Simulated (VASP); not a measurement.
Here is a VASP 6.6.1 calculation.

File INCAR:

```
SYSTEM = Si16C16N
  PREC = Accurate
  ENCUT = 520
  EDIFF = 1E-6
  ISMEAR = -1
  SIGMA = 0.01
  LREAL = Auto
  LASPH = .True.
  NELM = 120
  ALGO = Normal
  ISIF = 2
  LWAVE = .False.
  LCHARG = .False.
  GGA = PE
  NBANDS = 88
  NELECT = 134.0
  GGA_COMPAT = .False.
```

The input KPOINTS:

```
Automatic mesh
0
Gamma
  1 1 1
  0 0 0
```

The input POSCAR:

```
Si16C16N
1.0
    6.1879230296      0.0000000560      0.0000000000
   -3.0939615633      5.3588985123      0.0000000000
    0.0000000000      0.0000000000     10.1287833600
Si C N
16 16 1
Direct
    0.3540825918      0.1749612023      0.9477776457
    0.1571658966      0.3320158008      0.4424169141
   -0.0495397643      0.0002200178      0.6824977193
    0.0003511365     -0.0002069836      0.1904131074
    0.3331935174      0.6702365222      0.9406880530
    0.1548323013      0.8288344886      0.4404554117
   -0.0066725127      0.5066293948      0.6928370350
   -0.0043795360      0.4998410284      0.1885840786
    0.8371202495      0.1688401283      0.9370145795
    0.6586766279      0.3313006279      0.4426983215
    0.4960462077     -0.0039342501      0.6863896897
    0.4999683722     -0.0028006727      0.1951216096
    0.8356346659      0.6748581258      0.9376375441
    0.6547306179      0.8250384321      0.4382781180
    0.4935775314      0.5064691404      0.6937176034
    0.4980036057      0.5021028424      0.1907484298
    0.4269854307      0.2041570149      0.7685418686
    0.1630734587      0.3350029981      0.2506808945
   -0.0151583249     -0.0036320793      0.4971319609
    0.0109599873      0.0041570702      0.0007381653
    0.3286245636      0.6780354399      0.7520643816
    0.1636791630      0.8312430887      0.2519878916
   -0.0082292067      0.4991643574      0.5039470746
   -0.0029753838      0.5017255373     -0.0023168360
    0.8105132555      0.1779302347      0.7507880090
    0.6631577809      0.3329826649      0.2525051908
    0.4882428679     -0.0059723052      0.4966771146
    0.5083863706     -0.0016578646      0.0116396662
    0.8381059028      0.6922133817      0.7484591331
    0.6677805449      0.8319459989      0.2526293065
    0.4889525706      0.4932608867      0.5031569518
    0.5014570698      0.5071823877      0.0043847361
    0.2071656990      0.2228367790      0.7535954529
```

Potentials or basis: VASP PAW PBE potentials, release 64 (Si, C, N).

Command:

```sh
$ cat potpaw_PBE.64/Si/POTCAR potpaw_PBE.64/C/POTCAR potpaw_PBE.64/N/POTCAR > POTCAR
$ mpirun -np 1 vasp_gam > vasp.out
```

Problem. Predict the largest force.

Solution. 0.081 eV/Å.

Forces in eV/Å, atoms in the order of the input:
```
Si   0.006  0.005 -0.004
Si  -0.005 -0.003  0.005
Si  -0.007 -0.005  0.001
Si   0.003 -0.002  0.006
Si  -0.005  0.002  0.010
Si  -0.006  0.002  0.004
Si   0.002 -0.003  0.001
Si  -0.001 -0.001  0.003
Si  -0.003 -0.001  0.005
Si   0.000 -0.001  0.008
Si   0.007  0.006  0.006
Si  -0.003 -0.003  0.003
Si   0.002 -0.001  0.007
Si   0.000 -0.005  0.007
Si   0.005  0.011 -0.005
Si  -0.004  0.002  0.006
C    0.081 -0.003  0.006
C    0.009 -0.008 -0.008
C   -0.004 -0.008  0.014
C    0.005  0.000 -0.010
C    0.004  0.016 -0.016
C    0.003  0.009 -0.006
C   -0.001  0.004 -0.004
C    0.004  0.000 -0.003
C   -0.013 -0.010 -0.011
C    0.006 -0.005 -0.007
C    0.003 -0.001  0.011
C   -0.002  0.004  0.000
C   -0.007  0.000 -0.006
C   -0.007  0.004 -0.010
C    0.004  0.007  0.006
C    0.000 -0.010 -0.004
N   -0.076 -0.005 -0.015
```

Caveat: the k points lie up to 1.17 Å⁻¹ apart, too coarse for converged energies, forces and pressures; the cell carries a net charge on a neutralising background, which shifts energy and pressure.

Cost: the PBE single point behind this (33 atoms in its input) took 99 s (wall time) on one MPI rank of Intel Xeon 8481C. The host was shared with other jobs.
